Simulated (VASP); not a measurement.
# CsOs2 (F-43m) in VASP: notebook

The runs below take CsOs2 through single point, relaxation of cell and atoms, with PBE.

Everything below comes from runs of VASP 6.6.1. Logs are shortened: lines on timing, memory, paths and dates and some standing lists are left out, and cuts for length are marked.

## 1. The cell of the first run

It takes space group F-43m (No. 216, cubic). Conventional cell: a = 6.503 Å, b = 6.503 Å, c = 6.503 Å, α = 90.00°, β = 90.00°, γ = 90.00°. Cs (site symmetry -43m) has 10 Os at 2.82 to 3.25 Å within 3.7 Å. Within 3.7 Å of Os (site symmetry -43m) lie 4 Cs at 2.82 Å and 4 Os at 2.82 Å. Within 3.7 Å of Os (site symmetry -43m) lie 4 Os at 2.82 Å and 6 Cs at 3.25 Å.

The cell was generated, and may not be a known phase.

## 2. Single point, PBE

The input, INCAR:

```
SYSTEM = CsOs2
PREC = Accurate
ENCUT = 600
EDIFF = 1E-6
ISMEAR = 0
SIGMA = 0.1
LREAL = .False.
LASPH = .True.
NELM = 120
ALGO = Normal
ISIF = 2
LWAVE = .False.
LCHARG = .False.
GGA = PE
NBANDS = 20
GGA_COMPAT = .False.
```

The input, KPOINTS:

```
regular mesh
0
Gamma
  4 4 4
  0 0 0
```

The input, POSCAR:

```
CsOs2
1.0
    0.0000000000      3.2515676592      3.2515676592
    3.2515676592      0.0000000000      3.2515676592
    3.2515676592      3.2515676592      0.0000000000
Cs Os
1 2
Direct
    0.0000000000      0.0000000000      0.0000000000
    0.2500000000      0.2500000000      0.2500000000
    0.5000000000      0.5000000000      0.5000000000
```

Potentials or basis: VASP PAW PBE potentials, release 64 (Cs_sv, Os).

On the command line:

```sh
$ cat potpaw_PBE.64/Cs_sv/POTCAR potpaw_PBE.64/Os/POTCAR > POTCAR
$ mpirun -np 1 vasp_std > vasp.out
```

OUTCAR:

```text
SYSTEM = CsOs2
   PREC = Accurate
   ENCUT = 600
   EDIFF = 1E-6
   ISMEAR = 0
   LREAL = .False.
   LASPH = .True.
   NELM = 120
   ISIF = 2
   GGA = PE

 ion  position               nearest neighbor table
   1  0.000  0.000  0.000-   2 2.82   2 2.82   2 2.82   2 2.82   3 3.25   3 3.25   3 3.25   3 3.25
                             3 3.25   3 3.25
   2  0.250  0.250  0.250-   1 2.82   1 2.82   1 2.82   1 2.82   3 2.82   3 2.82   3 2.82   3 2.82

   3  0.500  0.500  0.500-   2 2.82   2 2.82   2 2.82   2 2.82   1 3.25   1 3.25   1 3.25   1 3.25
                             1 3.25   1 3.25

  LATTYP: Found a face centered cubic cell.
 ALAT       =     6.5031353184

  Lattice vectors:

 A1 = (   0.0000000000,   3.2515676592,   3.2515676592)
 A2 = (   3.2515676592,   0.0000000000,   3.2515676592)
 A3 = (   3.2515676592,   3.2515676592,   0.0000000000)

Analysis of symmetry for initial positions (statically):
=====================================================================
 Subroutine PRICEL returns:
 Original cell was already a primitive cell.

 Routine SETGRP: Setting up the symmetry group for a
 face centered cubic supercell.

 Subroutine GETGRP returns: Found 24 space group operations
 (whereof 24 operations were pure point group operations)
 out of a pool of 48 trial point group operations.

The static configuration has the point symmetry T_d .

Analysis of symmetry for dynamics (positions and initial velocities):
=====================================================================
 Subroutine PRICEL returns:
 Original cell was already a primitive cell.

 Routine SETGRP: Setting up the symmetry group for a
 face centered cubic supercell.

 Subroutine GETGRP returns: Found 24 space group operations
 (whereof 24 operations were pure point group operations)
 out of a pool of 48 trial point group operations.

The dynamic configuration has the point symmetry T_d .

 Subroutine INISYM returns: Found 24 space group operations
 (whereof 24 operations are pure point group operations),
 and found     1 'primitive' translations

----------------------------------------------------------------------------------------

                                     Primitive cell

  volume of cell :      68.7556

  direct lattice vectors                    reciprocal lattice vectors
     0.000000000  3.251567659  3.251567659    -0.153771981  0.153771981  0.153771981
     3.251567659  0.000000000  3.251567659     0.153771981 -0.153771981  0.153771981
     3.251567659  3.251567659  0.000000000     0.153771981  0.153771981 -0.153771981

  length of vectors
     4.598411083  4.598411083  4.598411083     0.266340884  0.266340884  0.266340884

  position of ions in fractional coordinates (direct lattice)
     0.000000000  0.000000000  0.000000000
     0.250000000  0.250000000  0.250000000
     0.500000000  0.500000000  0.500000000

  ion indices of the primitive-cell ions
   primitive index   ion index
                 1           1
                 2           2
                 3           3

----------------------------------------------------------------------------------------

 KPOINTS: regular mesh

Automatic generation of k-mesh.
 Grid dimensions read from file:
 generate k-points for:    4    4    4

 Generating k-lattice:

  Cartesian coordinates                     Fractional coordinates (reciprocal lattice)
    -0.038442995  0.038442995  0.038442995     0.250000000  0.000000000  0.000000000
     0.038442995 -0.038442995  0.038442995     0.000000000  0.250000000  0.000000000
     0.038442995  0.038442995 -0.038442995     0.000000000  0.000000000  0.250000000

  Length of vectors
     0.066585221  0.066585221  0.066585221

  Shift w.r.t. Gamma in fractional coordinates (k-lattice)
     0.000000000  0.000000000  0.000000000

 Subroutine IBZKPT returns following result:
 ===========================================

 Found      8 irreducible k-points:

 Following reciprocal coordinates:
            Coordinates               Weight
  0.000000  0.000000  0.000000      1.000000
  0.250000  0.000000  0.000000      8.000000
  0.500000  0.000000  0.000000      4.000000
  0.250000  0.250000  0.000000      6.000000
  0.500000  0.250000  0.000000     24.000000
 -0.250000  0.250000  0.000000     12.000000
  0.500000  0.500000  0.000000      3.000000
 -0.250000  0.500000  0.250000      6.000000
   k-points           NKPTS =      8   k-points in BZ     NKDIM =      8   number of bands    NBANDS=     20
   number of dos      NEDOS =    301   number of ions     NIONS =      3
   total plane-waves  NPLWV =  64000
   dimension x,y,z NGX =    40 NGY =   40 NGZ =   40
   dimension x,y,z NGXF=    80 NGYF=   80 NGZF=   80
   ions per type =               1   2
   NGX,Y,Z   is equivalent  to a cutoff of  14.46, 14.46, 14.46 a.u.
   NGXF,Y,Z  is equivalent  to a cutoff of  28.92, 28.92, 28.92 a.u.
 SYSTEM =  CsOs2
   PREC   = accura    normal or accurate (medium, high low for compatibility)
   ISTART =      0    job   : 0-new  1-cont  2-samecut
   ICHARG =      2    charge: 1-file 2-atom 10-const
   ISPIN  =      1    spin polarized calculation?
   LNONCOLLINEAR =      F non collinear calculations
   LSORBIT =      F    spin-orbit coupling
   LASPH  =      T    aspherical Exc in radial PAW
   ENCUT  =  600.0 eV  44.10 Ry    6.64 a.u.   9.18  9.18  9.18*2*pi/ulx,y,z
   NELM   =    120;   NELMIN=  2; NELMDL= -5     # of ELM steps
   EDIFF  = 0.1E-05   stopping-criterion for ELM
   LREAL  =      F    real-space projection
   EDIFFG = 0.1E-04   stopping-criterion for IOM
   NSW    =      0    number of steps for IOM
   IBRION =     -1    ionic relax: 0-MD 1-quasi-New 2-CG
   NFREE  =      0    steps in history (QN), initial steepest desc. (CG)
   ISIF   =      2    stress and relaxation
   ISYM   =      2    0-nonsym 1-usesym 2-fastsym
   POTIM  = 0.5000    time-step for ionic-motion
   TEBEG  =    0.0;   TEEND  =   0.0 temperature during run
   PSTRESS=    0.0 pullay stress
   NELECT =      25.0000    total number of electrons
   NUPDOWN=      -1.0000    fix difference up-down
   EMIN   =  10.00;   EMAX   =-10.00  energy-range for DOS
   EFERMI =   0.00;   METHOD = LEGACY
   ISMEAR =     0;   SIGMA  =   0.10  broadening in eV -4-tet -1-fermi 0-gaus
   EFERMI_NEDOS =   21; number of points for ismear=-14 and -15
   IALGO  =     38    algorithm
   IMIX   =      4    mixing-type and parameters
     AMIX     =   0.40;   BMIX     =  1.00
     AMIX_MAG =   1.60;   BMIX_MAG =  1.00
  volume/ion in A,a.u.               =      22.92       154.66
  Fermi-wavevector in a.u.,A,eV,Ry     =   1.168473  2.208094 18.576433  1.365329
  Thomas-Fermi vector in A             =   2.304959
   LORBIT       =      0    0 simple, 1 ext, 2 COOP (PROOUT), +10 PAW based schemes
   GGA     = PE    functional components
   LHFCALC =     F    Hartree Fock is set to
   AEXX    =    0.0000 exact exchange contribution
   IVDW    =     0    specifies the selected vdW correction
   LEPSILON=     F    determine dielectric tensor
   LRPA    =     F    only Hartree local field effects (RPA)
 non-spin polarized calculation
 Gauss-broadening in eV      SIGMA  =   0.10
  energy-cutoff  :      600.00
  volume of cell :       68.76
 maximum number of plane-waves:      2313
 NGX is ok and might be reduce to    40

 number of electron      25.0000000 magnetization

 Free energy of the ion-electron system (eV)
  ---------------------------------------------------
  ext. energy  EPLUGINS =         0.00000000
  ---------------------------------------------------
  free energy    TOTEN  =       -15.82378082 eV

  energy without entropy =      -15.80727067  energy(sigma->0) =      -15.81552575

 E-fermi :   5.1934     XC(G=0): -11.1732

 val. band max:        5.1576744860   @ k =   0.5000   0.5000   0.0000
 cond. band min:       5.2341308804   @ k =   0.5000   0.0000   0.0000
 fundamental gap:      0.0764563944
 Fermi energy:         5.1933615280

 k-point     1 :       0.0000    0.0000    0.0000
  band No.  band energies     occupation
      1     -16.9330      2.00000
      2      -4.1875      2.00000
      3      -4.1875      2.00000
      4      -4.1875      2.00000
      5      -0.0514      2.00000
      6       1.3700      2.00000
[... 12 lines left out ...]
     19      10.8059      0.00000
     20      12.8586      0.00000

 k-point     2 :       0.2500    0.0000    0.0000
  band No.  band energies     occupation
      1     -16.8677      2.00000
      2      -4.7960      2.00000
      3      -4.2581      2.00000
      4      -4.2581      2.00000
      5       1.4109      2.00000
      6       1.8126      2.00000
[... 12 lines left out ...]
     19      11.5622      0.00000
     20      12.4346      0.00000

 k-point     3 :       0.5000    0.0000    0.0000
  band No.  band energies     occupation
      1     -16.8021      2.00000
      2      -5.2105      2.00000
      3      -4.3221      2.00000
      4      -4.3221      2.00000
      5       1.6401      2.00000
      6       1.9667      2.00000
[... 12 lines left out ...]
     19      12.4150      0.00000
     20      12.4192      0.00000

 k-point     4 :       0.2500    0.2500    0.0000
  band No.  band energies     occupation
      1     -16.8513      2.00000
      2      -4.9082      2.00000
      3      -4.1806      2.00000
      4      -4.1806      2.00000
      5       0.8883      2.00000
      6       1.9032      2.00000
[... 12 lines left out ...]
     19      10.3455      0.00000
     20      14.0339      0.00000

 k-point     5 :       0.5000    0.2500    0.0000
  band No.  band energies     occupation
      1     -16.7918      2.00000
      2      -4.9985      2.00000
      3      -4.4152      2.00000
      4      -4.2452      2.00000
      5       1.1833      2.00000
      6       1.5282      2.00000
[... 12 lines left out ...]
     19      11.1797      0.00000
     20      12.9657      0.00000

 k-point     6 :      -0.2500    0.2500    0.0000
  band No.  band energies     occupation
      1     -16.8080      2.00000
      2      -4.9795      2.00000
      3      -4.3960      2.00000
      4      -4.3186      2.00000
      5       1.3631      2.00000
      6       1.8827      2.00000
[... 12 lines left out ...]
     19      12.3951      0.00000
     20      12.6576      0.00000

 k-point     7 :       0.5000    0.5000    0.0000
  band No.  band energies     occupation
      1     -16.7810      2.00000
      2      -5.0294      2.00000
      3      -4.1690      2.00000
      4      -4.1690      2.00000
      5       0.6688      2.00000
      6       0.8333      2.00000
[... 12 lines left out ...]
     19      10.0877      0.00000
     20      13.4747      0.00000

 k-point     8 :      -0.2500    0.5000    0.2500
  band No.  band energies     occupation
      1     -16.7761      2.00000
      2      -4.8045      2.00000
      3      -4.5008      2.00000
      4      -4.3508      2.00000
      5       0.7623      2.00000
      6       1.9723      2.00000
[... 12 lines left out ...]
     19      11.8165      0.00000
     20      12.5611      0.00000

------------------------ aborting loop because EDIFF is reached ----------------------------------------

  FORCE on cell =-STRESS in cart. coord.  units (eV):
  Direction    XX          YY          ZZ          XY          YZ          ZX
  --------------------------------------------------------------------------------------
  -------------------------------------------------------------------------------------
  Total        0.6445150      0.6445150      0.6445150      0.0000000     -0.0000000      0.0000000
  in kB       15.0187994     15.0187994     15.0187994      0.0000000     -0.0000000      0.0000000
  external PRESSURE =      15.0187994 kB  Pullay stress =       0.0000000 kB

 VOLUME and BASIS-vectors are now :
 -----------------------------------------------------------------------------
  energy-cutoff  :      600.00
  volume of cell :       68.76
      direct lattice vectors                 reciprocal lattice vectors
     0.000000000  3.251567659  3.251567659    -0.153771981  0.153771981  0.153771981
     3.251567659  0.000000000  3.251567659     0.153771981 -0.153771981  0.153771981
     3.251567659  3.251567659  0.000000000     0.153771981  0.153771981 -0.153771981

 POSITION                                       TOTAL-FORCE (eV/Angst)
 -----------------------------------------------------------------------------------
      0.00000      0.00000      0.00000        -0.000000     -0.000000     -0.000000
      1.62578      1.62578      1.62578        -0.000000      0.000000      0.000000
      3.25157      3.25157      3.25157         0.000000      0.000000      0.000000
 -----------------------------------------------------------------------------------
    total drift:                               -0.000000     -0.000000     -0.000000

  FREE ENERGIE OF THE ION-ELECTRON SYSTEM (eV)
  ---------------------------------------------------
  free  energy   TOTEN  =       -15.8237808219 eV

  energy  without entropy=      -15.8072706687  energy(sigma->0) =      -15.81552575
```

It took 49 s on 1 thread of Intel Xeon 8481C, shared host; peak memory 0.23 GiB.

Results:

```yaml
Free_energy: -15.8238 eV
Pressure: 1.5 GPa
Band_gap_on_the_k_mesh: zero (an odd number of electrons rules out a gap without spin polarisation)
```

Caveat: the k points lie up to 0.42 Å⁻¹ apart, too coarse for converged energies and pressures of a metal; spin-orbit coupling is left out, which moves the levels of the heavy elements.

## 3. Relaxation of cell and atoms, PBE

This run uses another cell than the first one, of 25.31 Å³/atom.

The input, INCAR:

```
ALGO = Normal ; EDIFF = 1E-7
EDIFFG = -0.04 ; ENCUT = 600
GGA = PE ; GGA_COMPAT = F
IBRION = 2 ; ISIF = 3
ISMEAR = 0 ; LASPH = T
LCHARG = F ; LREAL = F
LWAVE = F ; NELM = 120
NELMIN = 4 ; NSW = 90
PREC = Accurate ; SIGMA = 0.1
```

The input, KPOINTS:

```
k-points
0
Gamma
  4 4 4
```

The input, POSCAR:

```
CsOs2
1.0
    0.0000000000      3.3609237400      3.3609237400
    3.3609237400      0.0000000000      3.3609237400
    3.3609237400      3.3609237400      0.0000000000
Cs Os
1 2
Direct
    0.0000000000      0.0000000000      0.0000000000
    0.2500000000      0.2500000000      0.2500000000
    0.5000000000      0.5000000000      0.5000000000
```

Potentials or basis: VASP PAW PBE potentials, release 64 (Cs_sv, Os).

On the command line:

```sh
$ cat potpaw_PBE.64/Cs_sv/POTCAR potpaw_PBE.64/Os/POTCAR > POTCAR
$ mpirun -np 1 vasp_std > vasp.out
```

It took 36 s on 1 thread of Intel Xeon 8481C, shared host; peak memory 0.24 GiB.

Results (log left out):

| Item | Value |
| --- | --- |
| Free energy | -15.8291 eV |
| Relaxed volume | 23.29 Å³/atom |
| Relaxed cell | a = 4.623 Å, b = 4.623 Å, c = 4.623 Å, α = 60.00°, β = 60.00°, γ = 60.00° |
| Space group after relaxing (to 0.1 Å) | F-43m (No. 216) |
| Energy gained by relaxing | 45.0 meV/atom |
| Ionic steps | 3 |
| Pressure after relaxing | -0.1 GPa |
| Band gap on the k mesh | zero (an odd number of electrons rules out a gap without spin polarisation) |

The path:
```csv
step,energy change (eV),largest force (eV/Å),pressure (GPa),volume (Å³)
1,0.0000,0.0000,-6.46,75.93
2,-0.0328,0.0000,7.75,65.26
3,-0.1351,0.0000,-0.07,69.86
```

Final structure:
```xyz
3
Lattice="0.0000 3.2688 3.2688 3.2688 0.0000 3.2688 3.2688 3.2688 0.0000" Properties=species:S:1:pos:R:3 pbc="T T T"
Cs    0.0000    0.0000    0.0000
Os    1.6344    1.6344    1.6344
Os    3.2688    3.2688    3.2688
```

Levels at points of the mesh, in eV from the Fermi level:
```
           k point  band 9  band 10  band 11  band 12  band 13  band 14  band 15  band 16
(0.00, 0.00, 0.00)   -2.56    -2.56    -0.79    -0.79    -0.79     0.33     0.33     4.95
(0.50, 0.00, 0.00)   -2.19    -2.19    -1.09    -0.62    -0.62     0.04     0.04     1.43
(0.50, 0.50, 0.00)   -1.92    -1.91    -1.77    -0.72    -0.03    -0.03     0.98     1.95
```

Caveat: the k points lie up to 0.42 Å⁻¹ apart in the final cell, too coarse for converged energies and pressures of a metal; spin-orbit coupling is left out, which moves the levels of the heavy elements.

## 4. Single point, PBE

The input, INCAR:

```
PREC = Accurate
ENCUT = 600
EDIFF = 1E-6
ISMEAR = 0
SIGMA = 0.1
LREAL = False
LASPH = True
NELM = 120
ALGO = Normal
ISIF = 2
LWAVE = False
LCHARG = True
GGA = PE
LELF = True
LVHAR = True
NBANDS = 20
GGA_COMPAT = False
```

The input, KPOINTS:

```
Automatic mesh
0
Gamma
  12 12 12
```

The input, POSCAR:

```
CsOs2
1.0
    0.0000000000      3.2503038528      3.2503038528
    3.2503038528      0.0000000000      3.2503038528
    3.2503038528      3.2503038528      0.0000000000
Cs Os
1 2
Direct
    0.0000000000      0.0000000000      0.0000000000
    0.7500000000      0.7500000000      0.7500000000
    0.5000000000      0.5000000000      0.5000000000
```

On the command line:

```sh
$ cat potpaw_PBE.64/Cs_sv/POTCAR potpaw_PBE.64/Os/POTCAR > POTCAR
$ mpirun -np 1 vasp_std > vasp.out
```

Run time: 3.9 min. Hardware: 1 thread of Intel Xeon 8481C, shared host; peak memory 0.31 GiB.

It converged, with:

| Item | Value |
| --- | --- |
| Free energy | -15.7962 eV |
| Pressure | 1.5 GPa |
| Band gap on the k mesh | zero (an odd number of electrons rules out a gap without spin polarisation) |

Levels at points of the mesh, in eV from the Fermi level:
```csv
k point,band 10,band 11,band 12,band 13,band 14,band 15
"(0.00, 0.00, 0.00)",-2.62,-0.80,-0.80,-0.80,0.34,0.34
"(0.50, 0.00, 0.00)",-2.24,-1.14,-0.64,-0.64,0.04,0.04
"(0.50, 0.50, 0.00)",-1.94,-1.83,-0.71,-0.04,-0.04,1.01
```

Caveat: spin-orbit coupling is left out, which moves the levels of the heavy elements.

## 5. Summary

| task | cell | k mesh | gap on the mesh (eV) | pressure (GPa) |
| --- | --- | --- | --- | --- |
| single point | a = 4.598 Å, angles 60.0°, 3 atoms | 4 × 4 × 4 | none | 1.5 |
| relaxation of cell and atoms | relaxed from a = 4.753 Å, angles 60.0°, 3 atoms | 4 × 4 × 4 | none | -0.1 |
| single point | a = 4.597 Å, angles 60.0°, 3 atoms | 12 × 12 × 12 | none | 1.5 |

Alike in all rows: level PBE; potentials or basis VASP PAW PBE potentials, release 64 (Cs_sv, Os); no spin polarisation; cutoff (eV) 600; smearing gaussian 0.1 eV.

Caveats: some runs use coarse meshes; spin-orbit coupling is left out, which moves the levels of the heavy elements.

Absolute energies hang on the potentials; compare differences alone.

The gap in the log of VASP goes by the Fermi energy; the results here count the filled bands.